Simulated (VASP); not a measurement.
Runs of VASP 6.6.1 on Co. The structure is that of space group P6/mmm (No. 191), or close to it. The cells are those of the table. 

| task | cell | k mesh | cutoff (eV) | gap on the mesh (eV) | pressure (GPa) |
| --- | --- | --- | --- | --- | --- |
| relaxation of cell and atoms | relaxed from a = 3.970, b = 3.970, c = 2.434 Å, angles 90.0, 90.0, 120.0°, 3 atoms | 9 × 9 × 13 | 600 | none | -0.1 |
| single point | a = 4.083, b = 4.083, c = 2.504 Å, angles 90.0, 90.0, 120.0°, 3 atoms | 10 × 10 × 15 | 520 | none | -19.4 |
| single point | a = 4.034, b = 4.034, c = 2.474 Å, angles 90.0, 90.0, 120.0°, 3 atoms | 10 × 10 × 15 | 520 | none | (a) |
| single point | a = 3.984, b = 3.984, c = 2.443 Å, angles 90.0, 90.0, 120.0°, 3 atoms | 10 × 10 × 15 | 520 | none | -8.4 |
| single point | a = 3.932, b = 3.932, c = 2.411 Å, angles 90.0, 90.0, 120.0°, 3 atoms | 12 × 12 × 17 | 520 | none | -0.4 |
| single point | a = 3.932, b = 3.932, c = 2.411 Å, angles 90.0, 90.0, 120.0°, 3 atoms | 9 × 9 × 13 | 520 | none | -0.4 |

Alike in all rows: level revPBE; potentials or basis VASP PAW PBE potentials, release 64 (Co); no spin polarisation; smearing fermi-dirac 0.1 eV.

Problem. Estimate the missing entries.

Solution. (a) -14.5.

Caveats: the PAW data sets were made with another functional, which shifts forces and pressure a little; the run has no spin polarisation.

A gap of «none» marks levels without a gap at the run's occupations.

Wall time of the runs with 3 atoms in the input: revPBE single point (5 runs), 2 to 3.3 min each; revPBE cell relaxation, 10 min. They ran on one MPI rank of AMD EPYC 7R13. Launch command: `mpirun -np 1 vasp_std > vasp.out`. The times give a sense of scale, and aren't a controlled comparison. The hosts were shared with other jobs.
